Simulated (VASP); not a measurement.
# Fe (Im-3m) in VASP: single point with r2SCAN+rVV10

Aim: the single point of Fe with r2SCAN+rVV10.

All numbers are computed with VASP 6.6.1; they aren't measurements. Logs are shortened: lines on timing, memory, paths and dates and some standing lists are left out, and cuts for length are marked.

### 1 The cell of the first run

It takes space group Im-3m (No. 229, cubic). The conventional cell has a = 2.863 Å, b = 2.863 Å, c = 2.863 Å, α = 90.00°, β = 90.00°, γ = 90.00°. Fe (site symmetry m-3m) has 14 Fe at 2.48 to 2.86 Å within 3.3 Å.

### 2 Single point, r2SCAN+rVV10, collinear spin, ferromagnetic start

POSCAR

```
Fe
1.0
   -1.4312747494      1.4312747494      1.4312747494
    1.4312747494     -1.4312747494      1.4312747494
    1.4312747494      1.4312747494     -1.4312747494
Fe
1
Direct
    0.0000000000      0.0000000000      0.0000000000
```

INCAR.step1

```
SYSTEM = Fe
PREC     = Accurate       ! precision mode
ENCUT    = 660            ! plane-wave cutoff, eV
ISMEAR   = 0              ! smearing method
SIGMA    = 0.1            ! smearing width, eV
LREAL    = .FALSE.        ! projectors in reciprocal space
LASPH    = .TRUE.         ! aspherical terms in the spheres
NELM     = 200            ! most SCF steps
ISPIN    = 2              ! spin polarisation
MAGMOM   = 2.95           ! initial moments
LMAXMIX  = 4              ! l up to which the mixer works
NBANDS   = 14             ! bands
GGA      = PE             ! functional
ALGO     = Normal         ! electronic algorithm
EDIFF    = 1E-5           ! SCF threshold, eV
LWAVE    = .TRUE.         ! write WAVECAR
LCHARG   = .FALSE.        ! write CHGCAR
GGA_COMPAT= .FALSE.
```

INCAR.step2

```
SYSTEM = Fe
PREC     = Accurate       ! precision mode
ENCUT    = 660            ! plane-wave cutoff, eV
EDIFF    = 1E-6           ! SCF threshold, eV
ISMEAR   = 0              ! smearing method
SIGMA    = 0.1            ! smearing width, eV
LREAL    = .FALSE.        ! projectors in reciprocal space
LASPH    = .TRUE.         ! aspherical terms in the spheres
NELM     = 200            ! most SCF steps
ALGO     = Normal         ! electronic algorithm
ISIF     = 2              ! what is computed and relaxed
LWAVE    = .FALSE.        ! write WAVECAR
LCHARG   = .FALSE.        ! write CHGCAR
ISPIN    = 2              ! spin polarisation
MAGMOM   = 2.95           ! initial moments
LORBIT   = 11             ! projections on sites
LMAXMIX  = 4              ! l up to which the mixer works
METAGGA  = R2SCAN         ! meta-GGA
LMIXTAU  = .TRUE.       
LUSE_VDW = .TRUE.       
IVDW_NL  = 2            
BPARAM   = 11.95        
CPARAM   = 0.0093       
NBANDS   = 14             ! bands
ISTART   = 1            
GGA_COMPAT= .FALSE.
```

KPOINTS

```
Automatic mesh
0
G
  10 10 10
  0 0 0
```

Potentials or basis: VASP PAW PBE potentials, release 64 (Fe).

Run with:

```bash
cat potpaw_PBE.64/Fe/POTCAR > POTCAR
cp INCAR.step1 INCAR
mpirun -np 1 vasp_std > vasp.out
cp INCAR.step2 INCAR
mpirun -np 1 vasp_std > vasp.out
```

OUTCAR:

```text
SYSTEM = Fe
   PREC = Accurate
   ENCUT = 660
   EDIFF = 1E-6
   ISMEAR = 0
   LREAL = .FALSE.
   LASPH = .TRUE.
   NELM = 200
   ISIF = 2
   ISPIN = 2
   LORBIT = 11
   METAGGA = R2SCAN
   IVDW_NL = 2
   BPARAM = 11.95
   ISTART = 1

 ion  position               nearest neighbor table
   1  0.000  0.000  0.000-

  LATTYP: Found a body centered cubic cell.
 ALAT       =     2.8625494988

  Lattice vectors:

 A1 = (  -1.4312747494,   1.4312747494,   1.4312747494)
 A2 = (   1.4312747494,  -1.4312747494,   1.4312747494)
 A3 = (   1.4312747494,   1.4312747494,  -1.4312747494)

Analysis of symmetry for initial positions (statically):
=====================================================================
 Subroutine PRICEL returns:
 Original cell was already a primitive cell.

 Routine SETGRP: Setting up the symmetry group for a
 body centered cubic supercell.

 Subroutine GETGRP returns: Found 48 space group operations
 (whereof 48 operations were pure point group operations)
 out of a pool of 48 trial point group operations.

The static configuration has the point symmetry O_h .

Analysis of symmetry for dynamics (positions and initial velocities):
=====================================================================
 Subroutine PRICEL returns:
 Original cell was already a primitive cell.

 Routine SETGRP: Setting up the symmetry group for a
 body centered cubic supercell.

 Subroutine GETGRP returns: Found 48 space group operations
 (whereof 48 operations were pure point group operations)
 out of a pool of 48 trial point group operations.

The dynamic configuration has the point symmetry O_h .

Analysis of structural, dynamic, and magnetic symmetry:
=====================================================================
 Subroutine PRICEL returns:
 Original cell was already a primitive cell.

 Routine SETGRP: Setting up the symmetry group for a
 body centered cubic supercell.

 Subroutine GETGRP returns: Found 48 space group operations
 (whereof 48 operations were pure point group operations)
 out of a pool of 48 trial point group operations.

The overall configuration has the point symmetry O_h .

 Subroutine INISYM returns: Found 48 space group operations
 (whereof 48 operations are pure point group operations),
 and found     1 'primitive' translations

----------------------------------------------------------------------------------------

                                     Primitive cell

  volume of cell :      11.7281

  direct lattice vectors                    reciprocal lattice vectors
    -1.431274749  1.431274749  1.431274749     0.000000000  0.349338937  0.349338937
     1.431274749 -1.431274749  1.431274749     0.349338937  0.000000000  0.349338937
     1.431274749  1.431274749 -1.431274749     0.349338937  0.349338937  0.000000000

  length of vectors
     2.479040586  2.479040586  2.479040586     0.494039863  0.494039863  0.494039863

  position of ions in fractional coordinates (direct lattice)
     0.000000000  0.000000000  0.000000000

  ion indices of the primitive-cell ions
   primitive index   ion index
                 1           1

----------------------------------------------------------------------------------------

 KPOINTS: Automatic mesh

Automatic generation of k-mesh.
 Grid dimensions read from file:
 generate k-points for:   10   10   10

 Generating k-lattice:

  Cartesian coordinates                     Fractional coordinates (reciprocal lattice)
     0.000000000  0.034933894  0.034933894     0.100000000  0.000000000  0.000000000
     0.034933894  0.000000000  0.034933894     0.000000000  0.100000000  0.000000000
     0.034933894  0.034933894  0.000000000     0.000000000  0.000000000  0.100000000

  Length of vectors
     0.049403986  0.049403986  0.049403986

  Shift w.r.t. Gamma in fractional coordinates (k-lattice)
     0.000000000  0.000000000  0.000000000

 Subroutine IBZKPT returns following result:
 ===========================================

 Found     47 irreducible k-points:

 Following reciprocal coordinates:
            Coordinates               Weight
  0.000000  0.000000  0.000000      1.000000
  0.100000  0.000000  0.000000     12.000000
  0.200000  0.000000  0.000000     12.000000
  0.300000  0.000000  0.000000     12.000000
  0.400000  0.000000  0.000000     12.000000
  0.500000  0.000000  0.000000      6.000000
[... 16 lines left out ...]
  0.300000  0.300000  0.100000      8.000000
 -0.300000  0.300000  0.100000     24.000000
 [... further k-points ...]
   k-points           NKPTS =     47   k-points in BZ     NKDIM =     47   number of bands    NBANDS=     14
   number of dos      NEDOS =    301   number of ions     NIONS =      1
   total plane-waves  NPLWV =  13824
   dimension x,y,z NGX =    24 NGY =   24 NGZ =   24
   dimension x,y,z NGXF=    48 NGYF=   48 NGZF=   48
   ions per type =               1
   NGX,Y,Z   is equivalent  to a cutoff of  16.09, 16.09, 16.09 a.u.
   NGXF,Y,Z  is equivalent  to a cutoff of  32.19, 32.19, 32.19 a.u.
 SYSTEM =  Fe
   PREC   = accura    normal or accurate (medium, high low for compatibility)
   ISTART =      1    job   : 0-new  1-cont  2-samecut
   ICHARG =      0    charge: 1-file 2-atom 10-const
   ISPIN  =      2    spin polarized calculation?
   LNONCOLLINEAR =      F non collinear calculations
   LSORBIT =      F    spin-orbit coupling
   LASPH  =      T    aspherical Exc in radial PAW
   ENCUT  =  660.0 eV  48.51 Ry    6.96 a.u.   5.19  5.19  5.19*2*pi/ulx,y,z
   NELM   =    200;   NELMIN=  2; NELMDL=  0     # of ELM steps
   EDIFF  = 0.1E-05   stopping-criterion for ELM
   LREAL  =      F    real-space projection
   EDIFFG = 0.1E-04   stopping-criterion for IOM
   NSW    =      0    number of steps for IOM
   IBRION =     -1    ionic relax: 0-MD 1-quasi-New 2-CG
   NFREE  =      0    steps in history (QN), initial steepest desc. (CG)
   ISIF   =      2    stress and relaxation
   ISYM   =      2    0-nonsym 1-usesym 2-fastsym
   POTIM  = 0.5000    time-step for ionic-motion
   TEBEG  =    0.0;   TEEND  =   0.0 temperature during run
   PSTRESS=    0.0 pullay stress
   NELECT =       8.0000    total number of electrons
   NUPDOWN=      -1.0000    fix difference up-down
   EMIN   =  10.00;   EMAX   =-10.00  energy-range for DOS
   EFERMI =   0.00;   METHOD = LEGACY
   ISMEAR =     0;   SIGMA  =   0.10  broadening in eV -4-tet -1-fermi 0-gaus
   EFERMI_NEDOS =   21; number of points for ismear=-14 and -15
   IALGO  =     38    algorithm
   IMIX   =      4    mixing-type and parameters
     AMIX     =   0.40;   BMIX     =  1.00
     AMIX_MAG =   1.60;   BMIX_MAG =  1.00
  volume/ion in A,a.u.               =      11.73        79.15
  Fermi-wavevector in a.u.,A,eV,Ry     =   1.441103  2.723291 28.256295  2.076779
  Thomas-Fermi vector in A             =   2.559773
   LORBIT       =     11    0 simple, 1 ext, 2 COOP (PROOUT), +10 PAW based schemes
   METAGGA = R2SCAN    functional components
   LHFCALC =     F    Hartree Fock is set to
   AEXX    =    0.0000 exact exchange contribution
   IVDW_NL    =     2    kernel type
   BPARAM     =11.9500
   IVDW    =     0    specifies the selected vdW correction
   LEPSILON=     F    determine dielectric tensor
   LRPA    =     F    only Hartree local field effects (RPA)
 spin polarized calculation
 Gauss-broadening in eV      SIGMA  =   0.10
  energy-cutoff  :      660.00
  volume of cell :       11.73
 maximum number of plane-waves:       466
 NGX is ok and might be reduce to    24

 number of electron       7.9999999 magnetization       2.6674078

 Free energy of the ion-electron system (eV)
  ---------------------------------------------------
  ext. energy  EPLUGINS =         0.00000000
  ---------------------------------------------------
  free energy    TOTEN  =       -14.17847197 eV

  energy without entropy =      -14.17436313  energy(sigma->0) =      -14.17641755

 E-fermi :   5.5517     XC(G=0): -14.0628

 val. band max:        5.5430678164   @ k =   0.5000   0.5000   0.2000
 cond. band min:       5.5688730608   @ k =  -0.2000   0.2000   0.1000
 fundamental gap:      0.0258052445
 Fermi energy:         5.5517056889

 spin component 1

 k-point     1 :       0.0000    0.0000    0.0000
  band No.  band energies     occupation
      1      -3.0318      1.00000
      2       2.4192      1.00000
      3       2.4192      1.00000
      4       2.4192      1.00000
      5       3.6499      1.00000
      6       3.6499      1.00000
      7      31.1654      0.00000
      8      31.1654      0.00000
      9      31.1654      0.00000
     10      36.0295      0.00000
     11      36.0295      0.00000
     12      37.7069      0.00000
     13      37.7069      0.00000
     14      37.7069      0.00000
[... 375 lines left out ...]
 k-point    24 :      -0.3000    0.3000    0.1000
  band No.  band energies     occupation
      1       0.0514      1.00000
      2       1.9750      1.00000
      3       2.3778      1.00000
      4       3.3350      1.00000
      5       3.9411      1.00000
      6       4.2432      1.00000
      7      19.1938      0.00000
      8      25.4759      0.00000
      9      25.5369      0.00000
     10      32.2123      0.00000
     11      32.6468      0.00000
     12      35.5958      0.00000
     13      45.0239      0.00000
     14      45.1082      0.00000

 [... further k-points ...]

 spin component 2

 k-point     1 :       0.0000    0.0000    0.0000
  band No.  band energies     occupation
      1      -3.6464      1.00000
      2       5.8834      0.00000
      3       5.8834      0.00000
      4       5.8834      0.00000
      5       8.0746      0.00000
      6       8.0746      0.00000
      7      30.8077      0.00000
      8      30.8077      0.00000
      9      30.8077      0.00000
     10      36.6237      0.00000
     11      36.6237      0.00000
     12      39.5074      0.00000
     13      39.5074      0.00000
     14      39.5074      0.00000
[... 375 lines left out ...]
 k-point    24 :      -0.3000    0.3000    0.1000
  band No.  band energies     occupation
      1       0.1096      1.00000
      2       5.1589      1.00000
      3       5.1695      1.00000
      4       7.2264      0.00000
      5       7.6777      0.00000
      6       8.5121      0.00000
      7      20.3713      0.00000
      8      25.8039      0.00000
      9      26.7571      0.00000
     10      33.2535      0.00000
     11      33.8445      0.00000
     12      36.7110      0.00000
     13      46.3567      0.00000
     14      46.4476      0.00000

 [... further k-points ...]

------------------------ aborting loop because EDIFF is reached ----------------------------------------

  FORCE on cell =-STRESS in cart. coord.  units (eV):
  Direction    XX          YY          ZZ          XY          YZ          ZX
  --------------------------------------------------------------------------------------
  -------------------------------------------------------------------------------------
  Total       -0.0359833     -0.0359833     -0.0359833      0.0000000     -0.0000000     -0.0000000
  in kB       -4.9156652     -4.9156652     -4.9156652      0.0000000     -0.0000000     -0.0000000
  external PRESSURE =      -4.9156652 kB  Pullay stress =       0.0000000 kB

 VOLUME and BASIS-vectors are now :
 -----------------------------------------------------------------------------
  energy-cutoff  :      660.00
  volume of cell :       11.73
      direct lattice vectors                 reciprocal lattice vectors
    -1.431274749  1.431274749  1.431274749     0.000000000  0.349338937  0.349338937
     1.431274749 -1.431274749  1.431274749     0.349338937  0.000000000  0.349338937
     1.431274749  1.431274749 -1.431274749     0.349338937  0.349338937  0.000000000

 POSITION                                       TOTAL-FORCE (eV/Angst)
 -----------------------------------------------------------------------------------
      0.00000      0.00000      0.00000        -0.000000      0.000000      0.000000
 -----------------------------------------------------------------------------------
    total drift:                                0.000000      0.000000     -0.000000

  FREE ENERGIE OF THE ION-ELECTRON SYSTEM (eV)
  ---------------------------------------------------
  free  energy   TOTEN  =       -14.1784719674 eV

  energy  without entropy=      -14.1743631343  energy(sigma->0) =      -14.17641755

 total charge

# of ion       s       p       d       tot
------------------------------------------
    1        0.481   0.555   6.172   7.207

 magnetization (x)

# of ion       s       p       d       tot
------------------------------------------
    1       -0.012  -0.117   2.863   2.734
```

Run time: 83 s. Hardware: 1 thread of Intel Xeon 8481C, shared host; peak memory 0.23 GiB.

What came out:

```
Free energy                                           : -14.1785 eV
Pressure                                              : -0.5 GPa
Net moment                                            : 2.67 μB per cell
Site moments                                          : Fe +2.73 μB
Valence electrons inside the program's atomic spheres : Fe 7.21
```

Levels at points of the mesh, in eV from the Fermi level:
Spin up:
| k point | band 2 | band 3 | band 4 | band 5 | band 6 | band 7 | band 8 | band 9 |
| --- | --- | --- | --- | --- | --- | --- | --- | --- |
| (0.00, 0.00, 0.00) | -3.13 | -3.13 | -3.13 | -1.90 | -1.90 | 25.61 | 25.61 | 25.61 |
| (0.50, 0.00, 0.00) | -4.13 | -1.87 | -1.74 | -0.59 | 0.50 | 6.85 | 18.76 | 20.21 |
| (0.50, 0.50, 0.50) | -5.37 | -0.84 | -0.84 | -0.84 | 9.91 | 9.91 | 9.91 | 15.49 |
Spin down:
```tsv
k point	band 1	band 2	band 3	band 4	band 5	band 6	band 7
(0.00, 0.00, 0.00)	-9.20	0.33	0.33	0.33	2.52	2.52	25.26
(0.50, 0.00, 0.00)	-3.57	-1.09	-0.07	2.36	2.81	3.40	9.16
(0.50, 0.50, 0.50)	-2.74	-2.74	3.09	3.09	3.09	10.27	10.27
```

Caveat: the PAW data sets were made with another functional, which shifts forces and pressure a little.
